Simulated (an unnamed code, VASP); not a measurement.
# Two plane-wave programs on HfN

```
Hf N
1.0
     0.00000    2.26290    2.26290
     2.26290    0.00000    2.26290
     2.26290    2.26290    0.00000
Hf N
1 1
Direct
  0.00000 0.00000 0.00000
  0.50000 0.50000 0.50000
```

Alike in both runs: functional r2SCAN; k mesh 16 × 16 × 16; occupations gaussian, width 0.1 eV; no spin polarisation.

The unnamed code relaxed the structure, and its values are those at the end. VASP's run is a single point on that final structure, the one shown.

```csv
,VASP,unnamed code
version,VASP 6.6.1,unnamed code
potentials or method,"VASP PAW PBE potentials, release 64 (Hf_pv, N)","scalar-relativistic, plane waves, PAW"
plane-wave cutoff (eV),660,500
valence electrons in the cell,15,31
```

|  | VASP | unnamed code | unnamed code less VASP |
| --- | --- | --- | --- |
| gap on the k mesh at the Fermi level (eV) | none | none | - |
| pressure (GPa) | -2.7 | 0.0 | +2.72 |

VASP's potentials were made for PBE, not for r2SCAN. A gap of «none» marks a metal or a gap that the smearing closes. With one functional, cell and mesh, what is left measures potentials, basis and numerics. VASP's potentials hold 15 valence electrons a cell and the unnamed code's 31, so a difference there can come from the potentials and not from the codes.

Spin-orbit coupling is off throughout.

Run times:

- unnamed code: 5.6 s of wall time on 4 threads of an Intel Xeon 6975P-C (Granite Rapids), started by `dft run input.yaml --threads 4 --pin off --max-ram 10240MiB --backend cpu --events-out ev --progress --plain --runs-dir out`.

Each run was timed once on a host shared with other jobs, which can slow it. The unnamed code's time covers its whole relaxation, of 5 steps. The unnamed code was a development build.
